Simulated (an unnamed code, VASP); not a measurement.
TaN: VASP beside the unnamed code

File INCAR:

```
SYSTEM = TaN
  PREC = Accurate
  ENCUT = 600
  EDIFF = 1E-6
  ISMEAR = 0
  SIGMA = 0.1
  LREAL = .FALSE.
  LASPH = .TRUE.
  NELM = 80
  ALGO = Normal
  ISIF = 3
  LWAVE = .FALSE.
  LCHARG = .FALSE.
  GGA = PE
  IBRION = 2
  NSW = 80
  EDIFFG = -0.015
```

File KPOINTS:

```
Automatic mesh
0
G
  9 9 9
  0 0 0
```

Contents of POSCAR:

```
TaN
1.0
   -1.4751000492     -2.5549482314     -2.8977618661
   -1.4751000491      2.5549482314     -2.8977618661
    2.9502000983      0.0000000000     -2.8977618661
Ta N
3 3
Direct
    0.1666666667      0.5000000000      0.8333333333
    0.8333333333      0.1666666667      0.5000000000
    0.5000000000      0.8333333333      0.1666666667
    1.0000000000      0.6666666667      0.3333333333
    0.6666666667      0.3333333333      0.0000000000
    0.3333333333      0.0000000000      0.6666666667
```

Input for the unnamed code:

```yaml
crystal:
  lattice:
    - [-1.4751000492, -2.5549482314, -2.8977618661]
    - [-1.4751000491, 2.5549482314, -2.8977618661]
    - [2.9502000983, 0.0, -2.8977618661]
  atoms:
    - { symbol: Ta, position: [0.1666666667, 0.5, 0.8333333333] }
    - { symbol: Ta, position: [0.8333333333, 0.1666666667, 0.5] }
    - { symbol: Ta, position: [0.5, 0.8333333333, 0.1666666667] }
    - { symbol: "N", position: [1.0, 0.6666666667, 0.3333333333] }
    - { symbol: "N", position: [0.6666666667, 0.3333333333, 0.0] }
    - { symbol: "N", position: [0.3333333333, 0.0, 0.6666666667] }
basis:
  ecutwfc: 420
kpoints:
  mp_grid: { grid: [9, 9, 9] }
hamiltonian:
  xc: pbe
scf:
  occupations: { method: gaussian, width: 0.1 }
output:
  forces: true
  stress: true
  eigenvalues: true
relax:
  adjacent_minimum: "off"
  f_tol: 0.015
  max_steps: 60
  cell: { stress_tol: 0.15 }
```

Alike in both runs: task relaxation of cell and atoms; functional PBE; k mesh 9 × 9 × 9; occupations gaussian, width 0.1 eV; no spin polarisation.

```csv
,VASP,unnamed code
version,VASP 6.6.1,unnamed code
potentials or method,"VASP PAW PBE potentials, release 64 (Ta_pv, N)","scalar-relativistic, plane waves, PAW"
plane-wave cutoff (eV),600,420
valence electrons in the cell,48,54
```

```tsv
	VASP	unnamed code	unnamed code less VASP
gap on the k mesh at the Fermi level, each at its own relaxed structure (eV)	none	none	-
relaxed volume (Å³/atom)	10.94	10.92	-0.017
relaxed length of the cell vector where the two differ most in proportion (Å)	4.138	4.135	-0.0023
```

A gap of «none» marks a metal or a gap that the smearing closes. VASP's potentials hold 48 valence electrons a cell and the unnamed code's 54, so a difference there can come from the potentials and not from the codes.

Spin-orbit coupling is off throughout.
